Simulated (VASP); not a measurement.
CsBr:

```
Cs Br
1.0
     4.35427    0.00000    0.00000
     0.00000    4.35427    0.00000
     0.00000    0.00000    4.35427
Cs Br
1 1
Cartesian
  0.0000 0.0000 0.0000
  2.1771 2.1771 2.1771
```

| Item | Value |
| --- | --- |
| Program | VASP 6.6.1 |
| Task | relaxation of cell and atoms |
| Functional | revPBE |
| Potentials or basis | VASP PAW PBE potentials, release 64 (Cs_sv, Br) |
| Cutoff | 650 eV |
| k mesh | 7 × 7 × 7 |
| Occupations | gaussian, width 0.03 eV |
| Spin | no spin polarisation |

At the start: pressure 1.5 GPa; volume 41.28 Å³/atom.

Task: Where does the relaxation end?

Result: Over 8 steps the energy falls by 23.2 meV/atom and the volume is 46.87 Å³/atom (+13.6 %); space group Pm-3m (No. 221, to 0.1 Å) before and after.

The path:
```
step  energy change (eV)  largest force (eV/Å)  pressure (GPa)  volume (Å³)
   1              0.0000                0.0000            1.50        82.56
   2             -0.0323                0.0000            0.73        87.27
   3             -0.0456                0.0000            0.11        92.50
   4             -0.0460                0.0000            0.01        93.56
   5             -0.0460                0.0000           -0.01        93.79
   6             -0.0460                0.0000            0.00        93.75
   7             -0.0464                0.0000           -0.01        93.75
   8             -0.0464                0.0000           -0.01        93.75
```

Final structure:
```cif
data_structure
_symmetry_space_group_name_H-M 'P 1'
_symmetry_Int_Tables_number 1
_cell_length_a 4.5428
_cell_length_b 4.5428
_cell_length_c 4.5428
_cell_angle_alpha 90.000
_cell_angle_beta 90.000
_cell_angle_gamma 90.000
_cell_volume 93.75
loop_
_atom_site_label
_atom_site_type_symbol
_atom_site_fract_x
_atom_site_fract_y
_atom_site_fract_z
_atom_site_occupancy
Cs1 Cs 0.00000 0.00000 0.00000 1
Br1 Br 0.50000 0.50000 0.50000 1
```

Caveat: the PAW data sets were made with another functional, which shifts forces and pressure a little.

Timing: the revPBE cell relaxation behind this (2 atoms in its input) took 80 s (wall time) on one MPI rank of Intel Xeon 6975P-C (Granite Rapids). The command was `mpirun -np 1 vasp_std > vasp.out`. The host was shared, so the time is rough.
